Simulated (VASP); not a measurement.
# RbNa3Te2 (P-6m2) in VASP: single point with PBE

Aim: the single point of RbNa3Te2 with PBE.

Everything below comes from runs of VASP 6.6.1. Logs are shortened: lines on timing, memory, paths and dates and some standing lists are left out, and cuts for length are marked.

### 1 The cell of the first run

The structure is hexagonal, space group P-6m2 (No. 187). Conventional cell: a = 5.135 Å, b = 5.135 Å, c = 8.267 Å, α = 90.00°, β = 90.00°, γ = 120.00°. Within 3.9 Å of Rb (site symmetry -6m2) lie 3 Na at 2.96 Å and 6 Te at 3.66 Å. Na (site symmetry -6m2) has 3 Na at 2.96 Å and 6 Te at 3.57 Å within 3.9 Å. Na (site symmetry -6m2) has 3 Rb at 2.96 Å and 6 Te at 3.66 Å within 3.9 Å. Na (site symmetry -6m2) has 3 Na at 2.96 Å and 6 Te at 3.57 Å within 3.9 Å. Te (site symmetry 3m) has 9 Na at 3.57 to 3.66 Å and 3 Rb at 3.66 Å and 2 Te at 3.96 to 4.31 Å within 4.7 Å.

The cell was generated, and may not be a known phase.

### 2 Single point, PBE

File INCAR:

```
ALGO = Normal
EDIFF = 1E-6
ENCUT = 520
GGA = PE
ISIF = 2
ISMEAR = 0
LASPH = True
LCHARG = True
LELF = True
LREAL = False
LVHAR = True
LWAVE = False
NBANDS = 30
NELM = 100
PREC = Accurate
SIGMA = 0.01
```

File KPOINTS:

```
k-points
0
Gamma
  12 12 6
```

File POSCAR:

```
RbNa3Te2
1.0
    5.1353876238      0.0000000000      0.0000000000
   -2.5676938119      4.4473761405      0.0000000000
    0.0000000000      0.0000000000      8.2665953701
Rb Na Te
1 3 2
Direct
    0.0000000000      0.0000000000      0.0000000000
    0.0000000000      0.0000000000      0.5000000000
    0.3333333333      0.6666666667      0.0000000000
    0.3333333333      0.6666666667      0.5000000000
    0.6666666667      0.3333333333      0.2604319107
    0.6666666667      0.3333333333      0.7395680893
```

Potentials or basis: VASP PAW PBE potentials, release 64 (Rb_sv, Na_pv, Te).

Run with:

```sh
> cat potpaw_PBE.64/Rb_sv/POTCAR potpaw_PBE.64/Na_pv/POTCAR potpaw_PBE.64/Te/POTCAR > POTCAR
> mpirun -np 1 vasp_std > vasp.out
```

OUTCAR:

```text
EDIFF = 1E-6
   ENCUT = 520
   GGA = PE
   ISIF = 2
   ISMEAR = 0
   LASPH = True
   LREAL = False
   NELM = 100
   PREC = Accurate

 ion  position               nearest neighbor table
   1  0.000  0.000  0.000-   3 2.96   3 2.96   3 2.96   6 3.66   5 3.66   6 3.66   5 3.66   6 3.66
                             5 3.66   2 4.13   2 4.13
   2  0.000  0.000  0.500-   1 4.13   1 4.13
   3  0.333  0.667  0.000-   1 2.96   1 2.96   1 2.96
   4  0.333  0.667  0.500-
   5  0.667  0.333  0.260-   1 3.66   1 3.66   1 3.66
   6  0.667  0.333  0.740-   1 3.66   1 3.66   1 3.66

  LATTYP: Found a hexagonal cell.
 ALAT       =     5.1353876238
 C/A-ratio  =     1.6097315287

  Lattice vectors:

 A1 = (   5.1353876238,   0.0000000000,   0.0000000000)
 A2 = (  -2.5676938119,   4.4473761405,   0.0000000000)
 A3 = (   0.0000000000,   0.0000000000,   8.2665953701)

Analysis of symmetry for initial positions (statically):
=====================================================================
 Subroutine PRICEL returns:
 Original cell was already a primitive cell.

 Routine SETGRP: Setting up the symmetry group for a
 hexagonal supercell.

 Subroutine GETGRP returns: Found 12 space group operations
 (whereof 12 operations were pure point group operations)
 out of a pool of 24 trial point group operations.

The static configuration has the point symmetry D_3h.

Analysis of symmetry for dynamics (positions and initial velocities):
=====================================================================
 Subroutine PRICEL returns:
 Original cell was already a primitive cell.

 Routine SETGRP: Setting up the symmetry group for a
 hexagonal supercell.

 Subroutine GETGRP returns: Found 12 space group operations
 (whereof 12 operations were pure point group operations)
 out of a pool of 24 trial point group operations.

The dynamic configuration has the point symmetry D_3h.

 Subroutine INISYM returns: Found 12 space group operations
 (whereof 12 operations are pure point group operations),
 and found     1 'primitive' translations

----------------------------------------------------------------------------------------

                                     Primitive cell

  volume of cell :     188.8008

  direct lattice vectors                    reciprocal lattice vectors
     5.135387624  0.000000000  0.000000000     0.194727268  0.112425840  0.000000000
    -2.567693812  4.447376141  0.000000000     0.000000000  0.224851681  0.000000000
     0.000000000  0.000000000  8.266595370     0.000000000  0.000000000  0.120968785

  length of vectors
     5.135387624  5.135387624  8.266595370     0.224851681  0.224851681  0.120968785

  position of ions in fractional coordinates (direct lattice)
     0.000000000  0.000000000  0.000000000
     0.000000000  0.000000000  0.500000000
     0.333333333  0.666666667  0.000000000
     0.333333333  0.666666667  0.500000000
     0.666666667  0.333333333  0.260431911
     0.666666667  0.333333333  0.739568089

  ion indices of the primitive-cell ions
   primitive index   ion index
                 1           1
                 2           2
                 3           3
                 4           4
                 5           5
                 6           6

----------------------------------------------------------------------------------------

 KPOINTS: k-points

Automatic generation of k-mesh.
 Grid dimensions read from file:
 generate k-points for:   12   12    6

 Generating k-lattice:

  Cartesian coordinates                     Fractional coordinates (reciprocal lattice)
     0.016227272  0.009368820  0.000000000     0.083333333  0.000000000  0.000000000
     0.000000000  0.018737640  0.000000000     0.000000000  0.083333333  0.000000000
     0.000000000  0.000000000  0.020161464     0.000000000  0.000000000  0.166666667

  Length of vectors
     0.018737640  0.018737640  0.020161464

  Shift w.r.t. Gamma in fractional coordinates (k-lattice)
     0.000000000  0.000000000  0.000000000

 Subroutine IBZKPT returns following result:
 ===========================================

 Found     76 irreducible k-points:

 Following reciprocal coordinates:
            Coordinates               Weight
  0.000000  0.000000  0.000000      1.000000
  0.083333 -0.000000  0.000000      6.000000
  0.166667 -0.000000  0.000000      6.000000
  0.250000 -0.000000  0.000000      6.000000
  0.333333 -0.000000  0.000000      6.000000
  0.416667 -0.000000  0.000000      6.000000
[... 16 lines left out ...]
  0.250000 -0.000000  0.166667     12.000000
  0.333333 -0.000000  0.166667     12.000000
 [... further k-points ...]
   k-points           NKPTS =     76   k-points in BZ     NKDIM =     76   number of bands    NBANDS=     30
   number of dos      NEDOS =    301   number of ions     NIONS =      6
   total plane-waves  NPLWV = 102400
   dimension x,y,z NGX =    40 NGY =   40 NGZ =   64
   dimension x,y,z NGXF=    80 NGYF=   80 NGZF=  128
   ions per type =               1   3   2
   NGX,Y,Z   is equivalent  to a cutoff of  12.95, 12.95, 12.87 a.u.
   NGXF,Y,Z  is equivalent  to a cutoff of  25.90, 25.90, 25.74 a.u.
 SYSTEM =  unknown system
   PREC   = accura    normal or accurate (medium, high low for compatibility)
   ISTART =      0    job   : 0-new  1-cont  2-samecut
   ICHARG =      2    charge: 1-file 2-atom 10-const
   ISPIN  =      1    spin polarized calculation?
   LNONCOLLINEAR =      F non collinear calculations
   LSORBIT =      F    spin-orbit coupling
   LASPH  =      T    aspherical Exc in radial PAW
   ENCUT  =  520.0 eV  38.22 Ry    6.18 a.u.   9.55  9.55 15.37*2*pi/ulx,y,z
   NELM   =    100;   NELMIN=  2; NELMDL= -5     # of ELM steps
   EDIFF  = 0.1E-05   stopping-criterion for ELM
   LREAL  =      F    real-space projection
   EDIFFG = 0.1E-04   stopping-criterion for IOM
   NSW    =      0    number of steps for IOM
   IBRION =     -1    ionic relax: 0-MD 1-quasi-New 2-CG
   NFREE  =      0    steps in history (QN), initial steepest desc. (CG)
   ISIF   =      2    stress and relaxation
   ISYM   =      2    0-nonsym 1-usesym 2-fastsym
   POTIM  = 0.5000    time-step for ionic-motion
   TEBEG  =    0.0;   TEEND  =   0.0 temperature during run
   PSTRESS=    0.0 pullay stress
   NELECT =      42.0000    total number of electrons
   NUPDOWN=      -1.0000    fix difference up-down
   EMIN   =  10.00;   EMAX   =-10.00  energy-range for DOS
   EFERMI =   0.00;   METHOD = LEGACY
   ISMEAR =     0;   SIGMA  =   0.01  broadening in eV -4-tet -1-fermi 0-gaus
   EFERMI_NEDOS =   21; number of points for ismear=-14 and -15
   IALGO  =     38    algorithm
   IMIX   =      4    mixing-type and parameters
     AMIX     =   0.40;   BMIX     =  1.00
     AMIX_MAG =   1.60;   BMIX_MAG =  1.00
  volume/ion in A,a.u.               =      31.47       212.35
  Fermi-wavevector in a.u.,A,eV,Ry     =   0.991951  1.874515 13.387668  0.983966
  Thomas-Fermi vector in A             =   2.123728
   LORBIT       =      0    0 simple, 1 ext, 2 COOP (PROOUT), +10 PAW based schemes
   GGA     = PE    functional components
   LHFCALC =     F    Hartree Fock is set to
   AEXX    =    0.0000 exact exchange contribution
   IVDW    =     0    specifies the selected vdW correction
   LEPSILON=     F    determine dielectric tensor
   LRPA    =     F    only Hartree local field effects (RPA)
 non-spin polarized calculation
 Gauss-broadening in eV      SIGMA  =   0.01
  energy-cutoff  :      520.00
  volume of cell :      188.80
 maximum number of plane-waves:      5155
 NGX is ok and might be reduce to    40

 number of electron      42.0000016 magnetization

 Free energy of the ion-electron system (eV)
  ---------------------------------------------------
  ext. energy  EPLUGINS =         0.00000000
  ---------------------------------------------------
  free energy    TOTEN  =       -14.75718030 eV

  energy without entropy =      -14.75718030  energy(sigma->0) =      -14.75718030

 E-fermi :   2.8731     XC(G=0):  -8.0026

 val. band max:        2.7226122428   @ k =   0.5000  -0.0000   0.0000
 cond. band min:       2.9761082484   @ k =   0.0000   0.0000   0.0000
 fundamental gap:      0.2534960056
 Fermi energy:         2.8730757192

 k-point     1 :       0.0000    0.0000    0.0000
  band No.  band energies     occupation
      1     -25.1225      2.00000
      2     -23.1347      2.00000
      3     -23.1347      2.00000
      4     -23.0456      2.00000
      5     -22.4564      2.00000
      6     -22.4564      2.00000
[... 22 lines left out ...]
     29       6.9497      0.00000
     30       7.0418      0.00000

 k-point     2 :       0.0833   -0.0000    0.0000
  band No.  band energies     occupation
      1     -25.1230      2.00000
      2     -23.1347      2.00000
      3     -23.1339      2.00000
      4     -23.0456      2.00000
      5     -22.4571      2.00000
      6     -22.4554      2.00000
[... 22 lines left out ...]
     29       7.0588      0.00000
     30       7.1595      0.00000

 k-point     3 :       0.1667   -0.0000    0.0000
  band No.  band energies     occupation
      1     -25.1241      2.00000
      2     -23.1348      2.00000
      3     -23.1316      2.00000
      4     -23.0456      2.00000
      5     -22.4587      2.00000
      6     -22.4523      2.00000
[... 22 lines left out ...]
     29       7.3691      0.00000
     30       7.4740      0.00000

 k-point     4 :       0.2500   -0.0000    0.0000
  band No.  band energies     occupation
      1     -25.1256      2.00000
      2     -23.1349      2.00000
      3     -23.1286      2.00000
      4     -23.0455      2.00000
      5     -22.4609      2.00000
      6     -22.4477      2.00000
[... 616 lines left out ...]
     29       7.0808      0.00000
     30       7.8446      0.00000

 k-point    23 :       0.2500   -0.0000    0.1667
  band No.  band energies     occupation
      1     -25.1256      2.00000
      2     -23.1349      2.00000
      3     -23.1286      2.00000
      4     -23.0455      2.00000
      5     -22.4609      2.00000
      6     -22.4477      2.00000
[... 22 lines left out ...]
     29       7.5438      0.00000
     30       8.1045      0.00000

 k-point    24 :       0.3333   -0.0000    0.1667
  band No.  band energies     occupation
      1     -25.1271      2.00000
      2     -23.1351      2.00000
      3     -23.1256      2.00000
      4     -23.0455      2.00000
      5     -22.4630      2.00000
      6     -22.4427      2.00000
[... 22 lines left out ...]
     29       7.9618      0.00000
     30       8.2626      0.00000

 [... further k-points ...]

------------------------ aborting loop because EDIFF is reached ----------------------------------------

  FORCE on cell =-STRESS in cart. coord.  units (eV):
  Direction    XX          YY          ZZ          XY          YZ          ZX
  --------------------------------------------------------------------------------------
  -------------------------------------------------------------------------------------
  Total        0.0828510      0.0828510      0.0348261      0.0000000      0.0000000     -0.0000000
  in kB        0.7030798      0.7030798      0.2955365      0.0000000      0.0000000     -0.0000000
  external PRESSURE =       0.5672320 kB  Pullay stress =       0.0000000 kB

 VOLUME and BASIS-vectors are now :
 -----------------------------------------------------------------------------
  energy-cutoff  :      520.00
  volume of cell :      188.80
      direct lattice vectors                 reciprocal lattice vectors
     5.135387624  0.000000000  0.000000000     0.194727268  0.112425840  0.000000000
    -2.567693812  4.447376141  0.000000000     0.000000000  0.224851681  0.000000000
     0.000000000  0.000000000  8.266595370     0.000000000  0.000000000  0.120968785

 POSITION                                       TOTAL-FORCE (eV/Angst)
 -----------------------------------------------------------------------------------
      0.00000      0.00000      0.00000        -0.000000      0.000000      0.000000
      0.00000      0.00000      4.13330         0.000000     -0.000000      0.000000
     -0.00000      2.96492      0.00000        -0.000000      0.000000      0.000000
     -0.00000      2.96492      4.13330        -0.000000      0.000000      0.000000
      2.56769      1.48246      2.15289        -0.000000      0.000000      0.000752
      2.56769      1.48246      6.11371        -0.000000     -0.000000     -0.000752
 -----------------------------------------------------------------------------------
    total drift:                               -0.000003      0.000002     -0.000000

  FREE ENERGIE OF THE ION-ELECTRON SYSTEM (eV)
  ---------------------------------------------------
  free  energy   TOTEN  =       -14.7571802985 eV

  energy  without entropy=      -14.7571802985  energy(sigma->0) =      -14.75718030
```

It took 7.8 min on 1 thread of AMD EPYC 7R43 (Zen 3), shared host; peak memory 0.52 GiB.

Results:

* Free energy: -14.7572 eV
* Pressure: 0.1 GPa
* Band gap on the k mesh: 0.25 eV (least direct gap 0.30 eV)

Caveat: semilocal functionals underestimate gaps, and a narrow one can read as zero; spin-orbit coupling is left out, which moves the levels of the heavy elements. A k mesh can miss the band edges.
